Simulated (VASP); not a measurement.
# Zn3CdTe4 (P3m1) in VASP: a series of runs

Zn3CdTe4 is run at these levels: PBE; tasks: relaxation of shape and atoms at fixed volume, single point.

Program: VASP 6.6.1. These are calculated values, not measurements. Logs are shortened: lines on timing, memory, paths and dates and some standing lists are left out, and cuts for length are marked.

## 1. The cell of the first run

The structure is trigonal, space group P3m1 (No. 156). Conventional cell: a = 4.238 Å, b = 4.238 Å, c = 14.099 Å, α = 90.00°, β = 90.00°, γ = 120.00°. Zn (site symmetry 3m) has 4 Te at 2.57 to 2.59 Å within 3.4 Å. Within 3.4 Å of Zn (site symmetry 3m) lie 4 Te at 2.58 to 2.59 Å. Within 3.4 Å of Zn (site symmetry 3m) lie 4 Te at 2.56 to 2.58 Å. Cd (site symmetry 3m) has 4 Te at 2.70 to 2.72 Å within 3.6 Å. Te (site symmetry 3m) has 3 Zn at 2.59 Å and 1 Cd at 2.72 Å within 3.4 Å. Within 3.4 Å of Te (site symmetry 3m) lie 4 Zn at 2.57 to 2.58 Å. Te (site symmetry 3m) has 4 Zn at 2.58 to 2.59 Å within 3.4 Å. Within 3.4 Å of Te (site symmetry 3m) lie 1 Zn at 2.56 Å and 3 Cd at 2.70 Å.

## 2. Relaxation of shape and atoms at fixed volume, PBE (27.41 Å³/atom)

File INCAR:

```
PREC = Accurate
ENCUT = 600
EDIFF = 1E-7
ISMEAR = 0
SIGMA = 0.02
LREAL = F
LASPH = T
NELM = 80
ALGO = Normal
ISIF = 4
LWAVE = F
LCHARG = F
GGA = PE
IBRION = 2
NSW = 50
EDIFFG = -0.01
```

File KPOINTS:

```
Automatic mesh
0
Gamma
  6 6 2
```

File POSCAR:

```
Zn3CdTe4
1.0
    4.2378731930      0.0000000000      0.0000000000
   -2.1189365965      3.6701058432      0.0000000000
    0.0000000000      0.0000000000     14.0986654119
Zn Cd Te
3 1 4
Direct
    0.3333333333      0.6666666667      0.5001372727
    0.6666666667      0.3333333333      0.2576394083
    0.6666666667      0.3333333333      0.7417575562
    0.3333333333      0.6666666667      0.0053816589
    0.3333333333      0.6666666667      0.1983618432
    0.3333333333      0.6666666667      0.6827537361
    0.6666666667      0.3333333333      0.4403415766
    0.6666666667      0.3333333333      0.9236269480
```

Potentials or basis: VASP PAW PBE potentials, release 64 (Zn, Cd, Te).

Command:

```sh
> cat potpaw_PBE.64/Zn/POTCAR potpaw_PBE.64/Cd/POTCAR potpaw_PBE.64/Te/POTCAR > POTCAR
> mpirun -np 1 vasp_std > vasp.out
```

OUTCAR:

```text
PREC = Accurate
   ENCUT = 600
   EDIFF = 1E-7
   ISMEAR = 0
   LREAL = F
   LASPH = T
   NELM = 80
   ISIF = 4
   GGA = PE
   IBRION = 2
   NSW = 50
   EDIFFG = -0.01

 ion  position               nearest neighbor table
   1  0.333  0.667  0.500-   6 2.57   7 2.59   7 2.59   7 2.59
   2  0.667  0.333  0.258-   7 2.58   5 2.59   5 2.59   5 2.59
   3  0.667  0.333  0.742-   8 2.56   6 2.58   6 2.58   6 2.58
   4  0.333  0.667  0.005-   8 2.70   8 2.70   8 2.70   5 2.72
   5  0.333  0.667  0.198-   2 2.59   2 2.59   2 2.59   4 2.72
   6  0.333  0.667  0.683-   1 2.57   3 2.58   3 2.58   3 2.58
   7  0.667  0.333  0.440-   2 2.58   1 2.59   1 2.59   1 2.59
   8  0.667  0.333  0.924-   3 2.56   4 2.70   4 2.70   4 2.70

  LATTYP: Found a hexagonal cell.
 ALAT       =     4.2378731930
 C/A-ratio  =     3.3268256906

  Lattice vectors:

 A1 = (   4.2378731930,   0.0000000000,   0.0000000000)
 A2 = (  -2.1189365965,   3.6701058432,   0.0000000000)
 A3 = (   0.0000000000,   0.0000000000,  14.0986654119)

Analysis of symmetry for initial positions (statically):
=====================================================================
 Subroutine PRICEL returns:
 Original cell was already a primitive cell.

 Routine SETGRP: Setting up the symmetry group for a
 hexagonal supercell.

 Subroutine GETGRP returns: Found  6 space group operations
 (whereof  6 operations were pure point group operations)
 out of a pool of 24 trial point group operations.

The static configuration has the point symmetry C_3v.

Analysis of symmetry for dynamics (positions and initial velocities):
=====================================================================
 Subroutine PRICEL returns:
 Original cell was already a primitive cell.

 Routine SETGRP: Setting up the symmetry group for a
 hexagonal supercell.

 Subroutine GETGRP returns: Found  6 space group operations
 (whereof  6 operations were pure point group operations)
 out of a pool of 24 trial point group operations.

The dynamic configuration has the point symmetry C_3v.

 Subroutine INISYM returns: Found  6 space group operations
 (whereof  6 operations are pure point group operations),
 and found     1 'primitive' translations

----------------------------------------------------------------------------------------

                                     Primitive cell

  volume of cell :     219.2828

  direct lattice vectors                    reciprocal lattice vectors
     4.237873193  0.000000000  0.000000000     0.235967419  0.136235853  0.000000000
    -2.118936597  3.670105843  0.000000000     0.000000000  0.272471706  0.000000000
[... 79 lines left out ...]
   ICHARG =      2    charge: 1-file 2-atom 10-const
   ISPIN  =      1    spin polarized calculation?
   LNONCOLLINEAR =      F non collinear calculations
   LSORBIT =      F    spin-orbit coupling
   LASPH  =      T    aspherical Exc in radial PAW
   ENCUT  =  600.0 eV  44.10 Ry    6.64 a.u.   8.46  8.46 28.16*2*pi/ulx,y,z
   NELM   =     80;   NELMIN=  2; NELMDL= -5     # of ELM steps
   EDIFF  = 0.1E-06   stopping-criterion for ELM
   LREAL  =      F    real-space projection
   EDIFFG = -.1E-01   stopping-criterion for IOM
   NSW    =     50    number of steps for IOM
   IBRION =      2    ionic relax: 0-MD 1-quasi-New 2-CG
   NFREE  =      1    steps in history (QN), initial steepest desc. (CG)
   ISIF   =      4    stress and relaxation
   ISYM   =      2    0-nonsym 1-usesym 2-fastsym
   POTIM  = 0.5000    time-step for ionic-motion
   TEBEG  =    0.0;   TEEND  =   0.0 temperature during run
   PSTRESS=    0.0 pullay stress
   NELECT =      72.0000    total number of electrons
   NUPDOWN=      -1.0000    fix difference up-down
   EMIN   =  10.00;   EMAX   =-10.00  energy-range for DOS
   EFERMI =   0.00;   METHOD = LEGACY
   ISMEAR =     0;   SIGMA  =   0.02  broadening in eV -4-tet -1-fermi 0-gaus
   EFERMI_NEDOS =   21; number of points for ismear=-14 and -15
   IALGO  =     38    algorithm
   IMIX   =      4    mixing-type and parameters
     AMIX     =   0.40;   BMIX     =  1.00
     AMIX_MAG =   1.60;   BMIX_MAG =  1.00
  volume/ion in A,a.u.               =      27.41       184.97
  Fermi-wavevector in a.u.,A,eV,Ry     =   1.129408  2.134271 17.355077  1.275562
  Thomas-Fermi vector in A             =   2.266101
   LORBIT       =      0    0 simple, 1 ext, 2 COOP (PROOUT), +10 PAW based schemes
   GGA     = PE    functional components
   LHFCALC =     F    Hartree Fock is set to
   AEXX    =    0.0000 exact exchange contribution
   IVDW    =     0    specifies the selected vdW correction
   LEPSILON=     F    determine dielectric tensor
   LRPA    =     F    only Hartree local field effects (RPA)
 conjugate gradient relaxation of ions
 non-spin polarized calculation
 Gauss-broadening in eV      SIGMA  =   0.02
  energy-cutoff  :      600.00
  volume of cell :      219.28
 maximum number of plane-waves:      7388
 NGX is ok and might be reduce to    36

--------------------------------------- Ionic step        1  -------------------------------------------

 number of electron      71.9999984 magnetization

 Free energy of the ion-electron system (eV)
  ---------------------------------------------------
  ext. energy  EPLUGINS =         0.00000000
  ---------------------------------------------------
  free energy    TOTEN  =       -19.61242046 eV

  energy without entropy =      -19.61242046  energy(sigma->0) =      -19.61242046

------------------------ aborting loop because EDIFF is reached ----------------------------------------

  FORCE on cell =-STRESS in cart. coord.  units (eV):
  Direction    XX          YY          ZZ          XY          YZ          ZX
  --------------------------------------------------------------------------------------
  -------------------------------------------------------------------------------------
  Total        9.5905678      9.5905678      9.7482207      0.0000000      0.0000000     -0.0000000
  in kB       70.0729422     70.0729422     71.2248238      0.0000000      0.0000000     -0.0000000
  external PRESSURE =      70.4569028 kB  Pullay stress =       0.0000000 kB
[... 197 lines left out ...]
--------------------------------------- Ionic step        6  -------------------------------------------

 number of electron      71.9999983 magnetization

 Free energy of the ion-electron system (eV)
  ---------------------------------------------------
  ext. energy  EPLUGINS =         0.00000000
  ---------------------------------------------------
  free energy    TOTEN  =       -19.61326585 eV

  energy without entropy =      -19.61326585  energy(sigma->0) =      -19.61326585

 E-fermi :   4.1573     XC(G=0):  -9.2243

 val. band max:        4.0314179740   @ k =   0.0000   0.0000   0.0000
 cond. band min:       5.2371133189   @ k =   0.0000   0.0000   0.0000
 fundamental gap:      1.2056953449
 Fermi energy:         4.1573305182

 k-point     1 :       0.0000    0.0000    0.0000
  band No.  band energies     occupation
      1      -8.4250      2.00000
      2      -8.0807      2.00000
      3      -7.8272      2.00000
      4      -7.4171      2.00000
      5      -4.7199      2.00000
      6      -4.7199      2.00000
[... 668 lines left out ...]
  FREE ENERGIE OF THE ION-ELECTRON SYSTEM (eV)
  ---------------------------------------------------
  free  energy   TOTEN  =       -19.6132658528 eV

  energy  without entropy=      -19.6132658528  energy(sigma->0) =      -19.61326585

 reached required accuracy - stopping structural energy minimisation
```

CONTCAR:

```text
Zn3CdTe4
   1.00000000000000
     4.2334917256014002    0.0000000000000000   -0.0000000000000000
    -2.1167458628007001    3.6663113811682297   -0.0000000000000000
     0.0000000000000000   -0.0000000000000000   14.1278634415867064
  Zn              Cd              Te
     3     1     4
Direct
     0.3333333332999970    0.6666666667000030    0.5002463680981151
     0.6666666667000030    0.3333333332999970    0.2577947467621603
     0.6666666667000030    0.3333333332999970    0.7414579391069794
     0.3333333332999970    0.6666666667000030    0.0061177224213339
     0.3333333332999970    0.6666666667000030    0.1986391443689452
     0.3333333332999970    0.6666666667000030    0.6825295848315174
     0.6666666667000030    0.3333333332999970    0.4402192508364157
     0.6666666667000030    0.3333333332999970    0.9229952435745259

  0.00000000E+00  0.00000000E+00  0.00000000E+00
  0.00000000E+00  0.00000000E+00  0.00000000E+00
  0.00000000E+00  0.00000000E+00  0.00000000E+00
  0.00000000E+00  0.00000000E+00  0.00000000E+00
  0.00000000E+00  0.00000000E+00  0.00000000E+00
  0.00000000E+00  0.00000000E+00  0.00000000E+00
  0.00000000E+00  0.00000000E+00  0.00000000E+00
  0.00000000E+00  0.00000000E+00  0.00000000E+00
```

Run time: 6.2 min. Hardware: 1 thread of Intel Xeon 6975P-C (Granite Rapids), shared host; peak memory 0.51 GiB.

What came out:

```
Free energy                  : -19.6133 eV
Energy gained by relaxing    : 0.1 meV/atom
Ionic steps                  : 6
Pressure after relaxing      : 7.0 GPa
Largest force after relaxing : 0.009 eV/Å
Band gap on the k mesh       : 1.21 eV
```

Forces on the atoms (eV/Å):
```
Zn   0.000  0.000 -0.006
Zn   0.000  0.000  0.009
Zn   0.000  0.000  0.007
Cd   0.000  0.000  0.005
Te   0.000  0.000 -0.006
Te   0.000  0.000 -0.006
Te   0.000  0.000  0.005
Te   0.000  0.000 -0.008
```

Step by step:
| step | energy change (eV) | largest force (eV/Å) | pressure (GPa) | volume (Å³) |
| --- | --- | --- | --- | --- |
| 1 | 0.0000 | 0.0723 | 7.05 | 219.28 |
| 2 | -0.0005 | 0.0422 | 7.03 | 219.28 |
| 3 | -0.0006 | 0.0334 | 7.02 | 219.28 |
| 4 | -0.0008 | 0.0178 | 7.01 | 219.28 |
| 5 | -0.0008 | 0.0143 | 7.01 | 219.28 |
| 6 | -0.0008 | 0.0087 | 7.01 | 219.28 |

Final structure:
```
Zn Cd Te
1.0
     4.23349    0.00000    0.00000
    -2.11675    3.66631    0.00000
     0.00000    0.00000   14.12786
Zn Cd Te
3 1 4
Direct
  0.33333 0.66667 0.50025
  0.66667 0.33333 0.25779
  0.66667 0.33333 0.74146
  0.33333 0.66667 0.00612
  0.33333 0.66667 0.19864
  0.33333 0.66667 0.68253
  0.66667 0.33333 0.44022
  0.66667 0.33333 0.92300
```

Levels at points of the mesh, in eV from the valence-band top:
```
           k point  band 32  band 33  band 34  band 35  band 36  band 37  band 38  band 39  band 40  band 41
(0.00, 0.00, 0.00)    -0.60    -0.60    -0.39     0.00     0.00     1.21     1.43     1.89     2.64     4.00
(0.50, 0.00, 0.00)    -2.13    -2.13    -2.05    -1.79    -1.03     1.74     1.81     2.06     2.68     3.12
(0.00, 0.00, 0.50)    -1.01    -0.47    -0.47    -0.05    -0.05     1.40     1.77     2.16     2.58     4.04
(0.50, 0.00, 0.50)    -2.32    -1.88    -1.86    -1.57    -1.13     1.80     1.85     1.88     2.32     3.72
```

Caveat: spin-orbit coupling is left out, which moves the levels of the heavy elements. A k mesh can miss the band edges.

(Part 1 of 3 ends here.)
